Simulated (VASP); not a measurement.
# Ta (Fm-3m) in VASP: further runs, part 2 of 2

VASP 6.6.1. Earlier steps stand in the parts before.

## (3) Relaxation of cell and atoms, LDA, target pressure 290 GPa, at which the enthalpy is minimised

This run uses another cell than the first one, of 10.41 Å³/atom.

Input file INCAR:

```
ALGO     = Normal         # electronic algorithm
EDIFF    = 1E-7           # SCF threshold, eV
EDIFFG   = -0.005         # ionic threshold
ENCUT    = 500            # plane-wave cutoff, eV
GGA      = CA             # functional
GGA_COMPAT= False        
IBRION   = 2              # ionic algorithm
ISIF     = 3              # what is computed and relaxed
ISMEAR   = -1             # smearing method
LASPH    = True           # aspherical terms in the spheres
LCHARG   = False          # write CHGCAR
LREAL    = False          # projectors in reciprocal space
LWAVE    = False          # write WAVECAR
NELM     = 120            # most SCF steps
NELMIN   = 4            
NSW      = 60             # ionic steps
PREC     = Accurate       # precision mode
PSTRESS  = 2900.0       
SIGMA    = 0.08           # smearing width, eV
```

Input file KPOINTS:

```
k-points
0
Gamma
  19 19 19
```

Input file POSCAR:

```
Ta
1.0
    0.0000000000      1.7328648700      1.7328648700
    1.7328648700      0.0000000000      1.7328648700
    1.7328648700      1.7328648700      0.0000000000
Ta
1
Direct
    0.0000000000      0.0000000000      0.0000000000
```

Potentials or basis: VASP PAW LDA potentials, release 64 (Ta_pv).

The run is started by

```bash
cat potpaw_LDA.64/Ta_pv/POTCAR > POTCAR
mpirun -np 1 vasp_std > vasp.out
```

OUTCAR:

```text
EDIFF = 1E-7
   EDIFFG = -0.005
   ENCUT = 500
   GGA = CA
   IBRION = 2
   ISIF = 3
   ISMEAR = -1
   LASPH = True
   LREAL = False
   NELM = 120
   NELMIN = 4
   NSW = 60
   PREC = Accurate
   PSTRESS = 2900.0

 ion  position               nearest neighbor table
   1  0.000  0.000  0.000-

  LATTYP: Found a face centered cubic cell.
 ALAT       =     3.4657297400

  Lattice vectors:

 A1 = (   0.0000000000,   1.7328648700,   1.7328648700)
 A2 = (   1.7328648700,   0.0000000000,   1.7328648700)
 A3 = (   1.7328648700,   1.7328648700,   0.0000000000)

Analysis of symmetry for initial positions (statically):
=====================================================================
 Subroutine PRICEL returns:
 Original cell was already a primitive cell.

 Routine SETGRP: Setting up the symmetry group for a
 face centered cubic supercell.

 Subroutine GETGRP returns: Found 48 space group operations
 (whereof 48 operations were pure point group operations)
 out of a pool of 48 trial point group operations.

The static configuration has the point symmetry O_h .

Analysis of symmetry for dynamics (positions and initial velocities):
=====================================================================
 Subroutine PRICEL returns:
 Original cell was already a primitive cell.

 Routine SETGRP: Setting up the symmetry group for a
 face centered cubic supercell.

 Subroutine GETGRP returns: Found 48 space group operations
 (whereof 48 operations were pure point group operations)
 out of a pool of 48 trial point group operations.

[... 123 lines left out ...]
   GGA     = CA    functional components
   LHFCALC =     F    Hartree Fock is set to
   AEXX    =    0.0000 exact exchange contribution
   IVDW    =     0    specifies the selected vdW correction
   LEPSILON=     F    determine dielectric tensor
   LRPA    =     F    only Hartree local field effects (RPA)
 conjugate gradient relaxation of ions
 non-spin polarized calculation
  energy-cutoff  :      500.00
  volume of cell :       10.41
 maximum number of plane-waves:       276
 NGX is ok and might be reduce to    18

--------------------------------------- Ionic step        1  -------------------------------------------

 number of electron      11.0000003 magnetization

 Free energy of the ion-electron system (eV)
  ---------------------------------------------------
  ext. energy  EPLUGINS =         0.00000000
  ---------------------------------------------------
  free energy    TOTEN  =        -7.97218826 eV

  energy without entropy =       -7.95002625  energy(sigma->0) =       -7.96110726

------------------------ aborting loop because EDIFF is reached ----------------------------------------

  FORCE on cell =-STRESS in cart. coord.  units (eV):
  Direction    XX          YY          ZZ          XY          YZ          ZX
  --------------------------------------------------------------------------------------
  -------------------------------------------------------------------------------------
  Total       19.6196200     19.6196200     19.6196200      0.0000000     -0.0000000      0.0000000
  in kB     3020.4878005   3020.4878005   3020.4878005      0.0000000     -0.0000000      0.0000000
  external PRESSURE =     120.4878005 kB  Pullay stress =    2900.0000000 kB
[... 98 lines left out ...]
--------------------------------------- Ionic step        4  -------------------------------------------

 number of electron      11.0000003 magnetization

 Free energy of the ion-electron system (eV)
  ---------------------------------------------------
  ext. energy  EPLUGINS =         0.00000000
  ---------------------------------------------------
  free energy    TOTEN  =        -8.18909971 eV

  energy without entropy =       -8.16740240  energy(sigma->0) =       -8.17825106

 E-fermi :  11.6541     XC(G=0): -15.7696

 val. band max:       11.6486819927   @ k =   0.3158   0.0526   0.0000
 cond. band min:      11.6592282599   @ k =  -0.3684   0.1579   0.0526
 fundamental gap:      0.0105462673
 Fermi energy:        11.6541183941

 k-point     1 :       0.0000    0.0000    0.0000
  band No.  band energies     occupation
      1     -19.8090      2.00000
      2     -19.8090      2.00000
      3     -19.8090      2.00000
      4       1.9472      2.00000
      5      10.9330      1.99976
      6      10.9330      1.99976
      7      10.9330      1.99976
      8      17.1984      0.00000
      9      17.1984      0.00000
[... 265 lines left out ...]
 k-point    24 :      -0.2632    0.0526    0.0000
  band No.  band energies     occupation
      1     -23.4898      2.00000
      2     -20.4523      2.00000
      3     -20.1747      2.00000
      4       4.8836      2.00000
      5      11.1403      1.99676
      6      11.5361      1.62772
      7      11.5859      1.40216
      8      16.6527      0.00000
      9      18.9388      0.00000

 [... further k-points ...]

------------------------ aborting loop because EDIFF is reached ----------------------------------------

  FORCE on cell =-STRESS in cart. coord.  units (eV):
  Direction    XX          YY          ZZ          XY          YZ          ZX
  --------------------------------------------------------------------------------------
  -------------------------------------------------------------------------------------
  Total       19.0491275     19.0491275     19.0491275      0.0000000     -0.0000000      0.0000000
  in kB     2899.9404257   2899.9404257   2899.9404257      0.0000000     -0.0000000      0.0000000
  external PRESSURE =      -0.0595743 kB  Pullay stress =    2900.0000000 kB
[... 20 lines left out ...]
  energy  without entropy=       -8.1674024034  energy(sigma->0) =       -8.17825106

  enthalpy is  TOTEN    =        10.8604190815 eV   P V=       19.0495187955

 reached required accuracy - stopping structural energy minimisation
```

OSZICAR:

```text
N       E                     dE             d eps       ncg     rms          rms(c)
DAV:   1     0.486090054755E+02    0.48609E+02   -0.66874E+03  3976   0.125E+03
DAV:   2    -0.786647153285E+01   -0.56475E+02   -0.55248E+02  4617   0.264E+02
DAV:   3    -0.836245191318E+01   -0.49598E+00   -0.48275E+00  4617   0.241E+01
[... 29 lines left out ...]
DAV:   1    -0.818911813198E+01    0.11342E-01   -0.72030E-04  4045   0.420E-01    0.650E-02
DAV:   2    -0.818910349686E+01    0.14635E-04   -0.17014E-05  4112   0.595E-02    0.253E-02
DAV:   3    -0.818909959293E+01    0.39039E-05   -0.11396E-05  4306   0.475E-02    0.560E-03
DAV:   4    -0.818909971155E+01   -0.11862E-06   -0.19115E-07  3938   0.450E-03    0.741E-04
DAV:   5    -0.818909971401E+01   -0.24529E-08   -0.14521E-08  2144   0.165E-03
   4 F= 0.10860419E+02 E0= 0.10871268E+02  d E =-.438249E-02
```

CONTCAR:

```text
Ta
   1.00000000000000
     0.0000000000000000    1.7393575478547627    1.7393575478547627
     1.7393575478547627   -0.0000000000000000    1.7393575478547627
     1.7393575478547627    1.7393575478547627    0.0000000000000000
  Ta
     1
Direct
     0.0000000000000000    0.0000000000000000    0.0000000000000000

  0.00000000E+00  0.00000000E+00  0.00000000E+00
```

It took 26 s on 1 thread of Intel Xeon 8481C, shared host; peak memory 0.14 GiB.

Results:

```
Free energy                                                : -8.1891 eV
Relaxed volume                                             : 10.52 Å³/atom
Relaxed cell                                               : a = 2.460 Å, b = 2.460 Å, c = 2.460 Å, α = 60.00°, β = 60.00°, γ = 60.00°
Space group after relaxing (to 0.1 Å)                      : Fm-3m (No. 225)
Energy change on relaxing (the run minimises the enthalpy) : -216.9 meV/atom
Ionic steps                                                : 4
Pressure after relaxing                                    : 290.0 GPa
Band gap on the k mesh                                     : zero (an odd number of electrons rules out a gap without spin polarisation)
```

The path:
| step | energy change (eV) | largest force (eV/Å) | pressure (GPa) | volume (Å³) |
| --- | --- | --- | --- | --- |
| 1 | 0.0000 | 0.0000 | 302.05 | 10.41 |
| 2 | -1.8733 | 0.0000 | 195.12 | 11.63 |
| 3 | -0.2283 | 0.0000 | 289.37 | 10.53 |
| 4 | -0.2169 | 0.0000 | 289.99 | 10.52 |

Final structure:
```xyz
1
Lattice="0.0000 1.7394 1.7394 1.7394 0.0000 1.7394 1.7394 1.7394 0.0000" Properties=species:S:1:pos:R:3 pbc="T T T"
Ta    0.0000    0.0000    0.0000
```

Levels at points of the mesh, in eV from the Fermi level:
| k point | band 2 | band 3 | band 4 | band 5 | band 6 | band 7 | band 8 | band 9 |
| --- | --- | --- | --- | --- | --- | --- | --- | --- |
| (0.00, 0.00, 0.00) | -31.46 | -31.46 | -9.71 | -0.72 | -0.72 | -0.72 | 5.54 | 5.54 |

Caveat: the cell is relaxed towards a set pressure, so the run minimises the enthalpy, not the energy; spin-orbit coupling is left out, which moves the levels of the heavy elements.
